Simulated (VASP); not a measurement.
# Os (P6_3/mmc) in VASP: further runs

Runs on Os. Level: r2SCAN+rVV10. Tasks: single point.

Everything below comes from runs of VASP 6.6.1. Logs are shortened: lines on timing, memory, paths and dates and some standing lists are left out, and cuts for length are marked.

## Step 1: The cell of the first run

It takes space group P6_3/mmc (No. 194, hexagonal). Conventional cell: a = 2.746 Å, b = 2.746 Å, c = 4.326 Å, α = 90.00°, β = 90.00°, γ = 120.00°. Within 3.5 Å of Os (site symmetry -6m2) lie 12 Os at 2.68 to 2.75 Å.

## Step 2: Single point, r2SCAN+rVV10

The input, POSCAR:

```
Os
1.0
    2.7461342300      0.0000000000      0.0000000000
   -1.3730671200      2.3782220100      0.0000000000
    0.0000000000      0.0000000000      4.3263142200
Os
2
Direct
    0.3333333300      0.6666666700      0.2500000000
    0.6666666700      0.3333333300      0.7500000000
```

The input, INCAR.step1:

```
  ALGO = Normal
  EDIFF = 1E-5
  ENCUT = 660
  GGA = PE
  GGA_COMPAT = F
  ISMEAR = 0
  LASPH = T
  LCHARG = F
  LREAL = F
  LWAVE = T
  NBANDS = 15
  NELM = 120
  PREC = Accurate
  SIGMA = 0.1
```

The input, INCAR.step2:

```
  ALGO = Normal
  BPARAM = 11.95
  CPARAM = 0.0093
  EDIFF = 1E-6
  ENCUT = 660
  GGA_COMPAT = F
  ISIF = 2
  ISMEAR = 0
  ISTART = 1
  IVDW_NL = 2
  LASPH = T
  LCHARG = F
  LMIXTAU = T
  LREAL = F
  LUSE_VDW = T
  LWAVE = F
  METAGGA = R2SCAN
  NBANDS = 15
  NELM = 120
  PREC = Accurate
  SIGMA = 0.1
```

The input, KPOINTS:

```
k-points
0
Gamma
  9 9 4
```

Potentials or basis: VASP PAW PBE potentials, release 64 (Os).

Started as:

```console
cat potpaw_PBE.64/Os/POTCAR > POTCAR
cp INCAR.step1 INCAR
mpirun -np 1 vasp_std > vasp.out
cp INCAR.step2 INCAR
mpirun -np 1 vasp_std > vasp.out
```

OUTCAR:

```text
BPARAM = 11.95
   EDIFF = 1E-6
   ENCUT = 660
   ISIF = 2
   ISMEAR = 0
   ISTART = 1
   IVDW_NL = 2
   LASPH = T
   LREAL = F
   METAGGA = R2SCAN
   NELM = 120
   PREC = Accurate

 ion  position               nearest neighbor table
   1  0.333  0.667  0.250-   2 2.68   2 2.68   2 2.68   2 2.68   2 2.68   2 2.68
   2  0.667  0.333  0.750-   1 2.68   1 2.68   1 2.68   1 2.68   1 2.68   1 2.68

  LATTYP: Found a hexagonal cell.
 ALAT       =     2.7461342300
 C/A-ratio  =     1.5754197929

  Lattice vectors:

 A1 = (   2.7461342300,   0.0000000000,   0.0000000000)
 A2 = (  -1.3730671200,   2.3782220100,   0.0000000000)
 A3 = (   0.0000000000,   0.0000000000,   4.3263142200)

Analysis of symmetry for initial positions (statically):
=====================================================================
 Subroutine PRICEL returns:
 Original cell was already a primitive cell.

 Routine SETGRP: Setting up the symmetry group for a
 hexagonal supercell.

 Subroutine GETGRP returns: Found 24 space group operations
 (whereof 12 operations were pure point group operations)
 out of a pool of 24 trial point group operations.

The static configuration has the point symmetry D_3d.
 The point group associated with its full space group is D_6h.

Analysis of symmetry for dynamics (positions and initial velocities):
=====================================================================
 Subroutine PRICEL returns:
 Original cell was already a primitive cell.

 Routine SETGRP: Setting up the symmetry group for a
 hexagonal supercell.

 Subroutine GETGRP returns: Found 24 space group operations
 (whereof 12 operations were pure point group operations)
 out of a pool of 24 trial point group operations.

The dynamic configuration has the point symmetry D_3d.
 The point group associated with its full space group is D_6h.

 Subroutine INISYM returns: Found 24 space group operations
 (whereof 12 operations are pure point group operations),
 and found     1 'primitive' translations

----------------------------------------------------------------------------------------

                                     Primitive cell

  volume of cell :      28.2548

  direct lattice vectors                    reciprocal lattice vectors
     2.746134230  0.000000000  0.000000000     0.364148259  0.210241096  0.000000000
    -1.373067120  2.378222010  0.000000000     0.000000000  0.420482190  0.000000000
     0.000000000  0.000000000  4.326314220     0.000000000  0.000000000  0.231143636

  length of vectors
     2.746134230  2.746134236  4.326314220     0.420482191  0.420482190  0.231143636

  position of ions in fractional coordinates (direct lattice)
     0.333333330  0.666666670  0.250000000
     0.666666670  0.333333330  0.750000000

  ion indices of the primitive-cell ions
   primitive index   ion index
                 1           1
                 2           2

----------------------------------------------------------------------------------------

 KPOINTS: k-points

Automatic generation of k-mesh.
 Grid dimensions read from file:
 generate k-points for:    9    9    4

 Generating k-lattice:

  Cartesian coordinates                     Fractional coordinates (reciprocal lattice)
     0.040460918  0.023360122  0.000000000     0.111111111 -0.000000000  0.000000000
     0.000000000  0.046720243  0.000000000     0.000000000  0.111111111  0.000000000
     0.000000000  0.000000000  0.057785909     0.000000000  0.000000000  0.250000000

  Length of vectors
     0.046720243  0.046720243  0.057785909

  Shift w.r.t. Gamma in fractional coordinates (k-lattice)
     0.000000000  0.000000000  0.000000000

 Subroutine IBZKPT returns following result:
 ===========================================

 Found     36 irreducible k-points:

 Following reciprocal coordinates:
            Coordinates               Weight
  0.000000  0.000000  0.000000      1.000000
  0.111111  0.000000  0.000000      6.000000
  0.222222  0.000000  0.000000      6.000000
  0.333333  0.000000  0.000000      6.000000
  0.444444  0.000000  0.000000      6.000000
  0.111111  0.111111  0.000000      6.000000
[... 16 lines left out ...]
  0.333333  0.222222  0.250000     24.000000
  0.333333  0.333333  0.250000      4.000000
 [... further k-points ...]
   k-points           NKPTS =     36   k-points in BZ     NKDIM =     36   number of bands    NBANDS=     15
   number of dos      NEDOS =    301   number of ions     NIONS =      2
   total plane-waves  NPLWV =  20736
   dimension x,y,z NGX =    24 NGY =   24 NGZ =   36
   dimension x,y,z NGXF=    48 NGYF=   48 NGZF=   72
   ions per type =               2
   NGX,Y,Z   is equivalent  to a cutoff of  14.53, 14.53, 13.83 a.u.
   NGXF,Y,Z  is equivalent  to a cutoff of  29.06, 29.06, 27.67 a.u.
 SYSTEM =  unknown system
   PREC   = accura    normal or accurate (medium, high low for compatibility)
   ISTART =      1    job   : 0-new  1-cont  2-samecut
   ICHARG =      0    charge: 1-file 2-atom 10-const
   ISPIN  =      1    spin polarized calculation?
   LNONCOLLINEAR =      F non collinear calculations
   LSORBIT =      F    spin-orbit coupling
   LASPH  =      T    aspherical Exc in radial PAW
   ENCUT  =  660.0 eV  48.51 Ry    6.96 a.u.   5.75  5.75  9.06*2*pi/ulx,y,z
   NELM   =    120;   NELMIN=  2; NELMDL=  0     # of ELM steps
   EDIFF  = 0.1E-05   stopping-criterion for ELM
   LREAL  =      F    real-space projection
   EDIFFG = 0.1E-04   stopping-criterion for IOM
   NSW    =      0    number of steps for IOM
   IBRION =     -1    ionic relax: 0-MD 1-quasi-New 2-CG
   NFREE  =      0    steps in history (QN), initial steepest desc. (CG)
   ISIF   =      2    stress and relaxation
   ISYM   =      2    0-nonsym 1-usesym 2-fastsym
   POTIM  = 0.5000    time-step for ionic-motion
   TEBEG  =    0.0;   TEEND  =   0.0 temperature during run
   PSTRESS=    0.0 pullay stress
   NELECT =      16.0000    total number of electrons
   NUPDOWN=      -1.0000    fix difference up-down
   EMIN   =  10.00;   EMAX   =-10.00  energy-range for DOS
   EFERMI =   0.00;   METHOD = LEGACY
   ISMEAR =     0;   SIGMA  =   0.10  broadening in eV -4-tet -1-fermi 0-gaus
   EFERMI_NEDOS =   21; number of points for ismear=-14 and -15
   IALGO  =     38    algorithm
   IMIX   =      4    mixing-type and parameters
     AMIX     =   0.40;   BMIX     =  1.00
     AMIX_MAG =   1.60;   BMIX_MAG =  1.00
  volume/ion in A,a.u.               =      14.13        95.34
  Fermi-wavevector in a.u.,A,eV,Ry     =   1.354412  2.559467 24.958956  1.834432
  Thomas-Fermi vector in A             =   2.481586
   LORBIT       =      0    0 simple, 1 ext, 2 COOP (PROOUT), +10 PAW based schemes
   METAGGA = R2SCAN    functional components
   LHFCALC =     F    Hartree Fock is set to
   AEXX    =    0.0000 exact exchange contribution
   IVDW_NL    =     2    kernel type
   BPARAM     =11.9500
   IVDW    =     0    specifies the selected vdW correction
   LEPSILON=     F    determine dielectric tensor
   LRPA    =     F    only Hartree local field effects (RPA)
 non-spin polarized calculation
 Gauss-broadening in eV      SIGMA  =   0.10
  energy-cutoff  :      660.00
  volume of cell :       28.25
 maximum number of plane-waves:      1098
 NGX is ok and might be reduce to    24

 number of electron      16.0000001 magnetization

 Free energy of the ion-electron system (eV)
  ---------------------------------------------------
  ext. energy  EPLUGINS =         0.00000000
  ---------------------------------------------------
  free energy    TOTEN  =      -105.81149655 eV

  energy without entropy =     -105.80925282  energy(sigma->0) =     -105.81037469

 E-fermi :   9.2434     XC(G=0): -15.3468

 val. band max:        9.2420561488   @ k =   0.3333   0.0000   0.2500
 cond. band min:       9.4700216451   @ k =   0.3333   0.1111   0.2500
 fundamental gap:      0.2279654963
 Fermi energy:         9.2433646608

 k-point     1 :       0.0000    0.0000    0.0000
  band No.  band energies     occupation
      1      -2.2516      2.00000
      2       1.0588      2.00000
      3       5.9685      2.00000
      4       5.9685      2.00000
      5       6.2656      2.00000
      6       6.8310      2.00000
      7       6.8310      2.00000
      8       7.4620      2.00000
      9       7.4620      2.00000
     10       9.1270      1.90011
     11      10.8289      0.00000
     12      10.8289      0.00000
     13      18.5785      0.00000
     14      23.8607      0.00000
     15      26.7099      0.00000

 k-point     2 :       0.1111    0.0000    0.0000
  band No.  band energies     occupation
      1      -1.7436      2.00000
      2       1.4952      2.00000
      3       5.2351      2.00000
      4       6.4164      2.00000
      5       6.5171      2.00000
      6       6.6979      2.00000
      7       6.9297      2.00000
      8       7.1264      2.00000
      9       7.2469      2.00000
     10       7.8316      2.00000
     11      11.0546      0.00000
     12      13.0397      0.00000
     13      18.5207      0.00000
     14      24.8415      0.00000
     15      27.3161      0.00000

 k-point     3 :       0.2222    0.0000    0.0000
  band No.  band energies     occupation
      1      -0.4059      2.00000
      2       2.3113      2.00000
      3       4.5775      2.00000
      4       4.8089      2.00000
      5       6.0304      2.00000
      6       6.4429      2.00000
      7       7.2034      2.00000
      8       7.6839      2.00000
      9       8.0096      2.00000
     10       8.4092      2.00000
     11      11.4523      0.00000
     12      16.0997      0.00000
     13      18.2238      0.00000
     14      24.6421      0.00000
     15      26.6363      0.00000

 k-point     4 :       0.3333    0.0000    0.0000
  band No.  band energies     occupation
      1       1.0622      2.00000
      2       2.1830      2.00000
      3       3.3303      2.00000
      4       4.9789      2.00000
      5       5.8233      2.00000
      6       6.3696      2.00000
      7       6.7432      2.00000
      8       9.4707      0.00130
      9       9.7864      0.00000
     10      10.0231      0.00000
     11      11.7365      0.00000
     12      17.9365      0.00000
     13      19.0344      0.00000
     14      20.4660      0.00000
     15      24.1063      0.00000
[... 307 lines left out ...]
 k-point    22 :       0.2222    0.2222    0.2500
  band No.  band energies     occupation
      1       2.1512      2.00000
      2       2.7196      2.00000
      3       3.7460      2.00000
      4       4.1564      2.00000
      5       5.6890      2.00000
      6       5.8575      2.00000
      7       6.4902      2.00000
      8       8.9595      1.99994
      9      10.1276      0.00000
     10      11.3544      0.00000
     11      12.4961      0.00000
     12      15.8528      0.00000
     13      19.3980      0.00000
     14      21.3949      0.00000
     15      24.0341      0.00000

 k-point    23 :       0.3333    0.2222    0.2500
  band No.  band energies     occupation
      1       2.2172      2.00000
      2       3.2526      2.00000
      3       3.4686      2.00000
      4       4.1112      2.00000
      5       5.2878      2.00000
      6       6.2337      2.00000
      7       7.3708      2.00000
      8       9.5275      0.00006
      9      10.3440      0.00000
     10      11.6343      0.00000
     11      14.3309      0.00000
     12      16.0634      0.00000
     13      18.9329      0.00000
     14      19.5129      0.00000
     15      22.3314      0.00000

 k-point    24 :       0.3333    0.3333    0.2500
  band No.  band energies     occupation
      1       2.9133      2.00000
      2       3.2822      2.00000
      3       3.2822      2.00000
      4       4.3524      2.00000
      5       5.5160      2.00000
      6       5.5160      2.00000
      7       7.5522      2.00000
      8       9.4962      0.00035
      9      10.7709      0.00000
     10      10.7709      0.00000
     11      15.6372      0.00000
     12      15.6372      0.00000
     13      18.2438      0.00000
     14      21.6965      0.00000
     15      21.6965      0.00000

 [... further k-points ...]

------------------------ aborting loop because EDIFF is reached ----------------------------------------

  FORCE on cell =-STRESS in cart. coord.  units (eV):
  Direction    XX          YY          ZZ          XY          YZ          ZX
  --------------------------------------------------------------------------------------
  -------------------------------------------------------------------------------------
  Total       -0.7650332     -0.7650332     -0.6082200      0.0000000      0.0000000      0.0000000
  in kB      -43.3809098    -43.3809100    -34.4888751      0.0000001      0.0000000      0.0000000
  external PRESSURE =     -40.4168983 kB  Pullay stress =       0.0000000 kB

 VOLUME and BASIS-vectors are now :
 -----------------------------------------------------------------------------
  energy-cutoff  :      660.00
  volume of cell :       28.25
      direct lattice vectors                 reciprocal lattice vectors
     2.746134230  0.000000000  0.000000000     0.364148259  0.210241096  0.000000000
    -1.373067120  2.378222010  0.000000000     0.000000000  0.420482190  0.000000000
     0.000000000  0.000000000  4.326314220     0.000000000  0.000000000  0.231143636

 POSITION                                       TOTAL-FORCE (eV/Angst)
 -----------------------------------------------------------------------------------
     -0.00000      1.58548      1.08158        -0.000000      0.000000      0.000000
      1.37307      0.79274      3.24474         0.000000     -0.000000      0.000000
 -----------------------------------------------------------------------------------
    total drift:                               -0.000000      0.000000     -0.000000

  FREE ENERGIE OF THE ION-ELECTRON SYSTEM (eV)
  ---------------------------------------------------
  free  energy   TOTEN  =      -105.8114965523 eV

  energy  without entropy=     -105.8092528195  energy(sigma->0) =     -105.81037469
```

Run time: 3.2 min. Hardware: 1 thread of Intel Xeon 8481C, shared host; peak memory 0.26 GiB.

Results:

```yaml
Free_energy: -105.8115 eV
Pressure: -4.0 GPa
Band_gap_on_the_k_mesh: zero (bands 8 and 9 overlap by 3.92 eV)
```

Stress tensor (GPa, compression positive):
```
-4.34  0.00  0.00
 0.00 -4.34  0.00
 0.00  0.00 -3.45
```

Levels at points of the mesh, in eV from the Fermi level:
```csv
k point,band 5,band 6,band 7,band 8,band 9,band 10,band 11,band 12
"(0.00, 0.00, 0.00)",-2.98,-2.41,-2.41,-1.78,-1.78,-0.12,1.59,1.59
"(0.00, 0.00, 0.50)",-3.49,-3.49,-3.49,-3.49,0.77,0.77,0.77,0.77
```

Caveat: the k points lie up to 0.36 Å⁻¹ apart, too coarse for converged energies and pressures of a metal; the PAW data sets were made with another functional, which shifts forces and pressure a little; spin-orbit coupling is left out, which moves the levels of the heavy elements.

## Step 3: Single point, r2SCAN+rVV10

This run uses another cell than the first one, of 13.92 Å³/atom.

The input, POSCAR:

```
Os
1.0
    2.7298077927      0.0000000029      0.0000000000
   -1.3649038989      2.3640828945      0.0000000000
    0.0000000000      0.0000000000      4.3142058940
Os
2
Direct
    0.3333333333      0.6666666667      0.2500000000
    0.6666666667      0.3333333333      0.7500000000
```

The input, INCAR.step1:

```
SYSTEM = Os
ALGO = Normal
EDIFF = 1E-5
ENCUT = 660
GGA = PE
GGA_COMPAT = .FALSE.
ISMEAR = 0
LASPH = .TRUE.
LCHARG = .FALSE.
LREAL = .FALSE.
LWAVE = .TRUE.
NBANDS = 15
NELM = 120
PREC = Accurate
SIGMA = 0.1
```

The input, INCAR.step2:

```
SYSTEM = Os
ALGO = Normal
BPARAM = 11.95
CPARAM = 0.0093
EDIFF = 1E-6
ENCUT = 660
GGA_COMPAT = .FALSE.
ISIF = 2
ISMEAR = 0
ISTART = 1
IVDW_NL = 2
LASPH = .TRUE.
LCHARG = .FALSE.
LMIXTAU = .TRUE.
LREAL = .FALSE.
LUSE_VDW = .TRUE.
LWAVE = .FALSE.
METAGGA = R2SCAN
NBANDS = 15
NELM = 120
PREC = Accurate
SIGMA = 0.1
```

The input, KPOINTS:

```
k-points
0
G
  18 18 10
  0 0 0
```

Potentials or basis: VASP PAW PBE potentials, release 64 (Os).

Started as:

```console
cat potpaw_PBE.64/Os/POTCAR > POTCAR
cp INCAR.step1 INCAR
mpirun -np 1 vasp_std > vasp.out
cp INCAR.step2 INCAR
mpirun -np 1 vasp_std > vasp.out
```

Wall time 9.8 min (1 thread of Intel Xeon 8481C, shared host); peak memory 0.34 GiB.

Results (log left out):

| Quantity | Value |
| --- | --- |
| Free energy | -105.7914 eV |
| Pressure | 2.5 GPa |
| Band gap on the k mesh | zero (bands 8 and 9 overlap by 4.12 eV) |

Levels at points of the mesh, in eV from the Fermi level:
| k point | band 5 | band 6 | band 7 | band 8 | band 9 | band 10 | band 11 | band 12 |
| --- | --- | --- | --- | --- | --- | --- | --- | --- |
| (0.00, 0.00, 0.00) | -2.93 | -2.32 | -2.32 | -1.65 | -1.65 | -0.02 | 1.77 | 1.77 |
| (0.50, 0.00, 0.00) | -3.08 | -2.73 | -1.98 | 2.13 | 2.72 | 2.83 | 4.62 | 6.01 |
| (0.00, 0.00, 0.50) | -3.41 | -3.41 | -3.41 | -3.41 | 0.93 | 0.93 | 0.93 | 0.93 |
| (0.50, 0.00, 0.50) | -1.27 | -1.27 | -0.20 | -0.20 | 2.48 | 2.48 | 3.45 | 3.45 |

Caveat: the PAW data sets were made with another functional, which shifts forces and pressure a little; spin-orbit coupling is left out, which moves the levels of the heavy elements.

The gap in the log of VASP goes by the Fermi energy; the results here count the filled bands.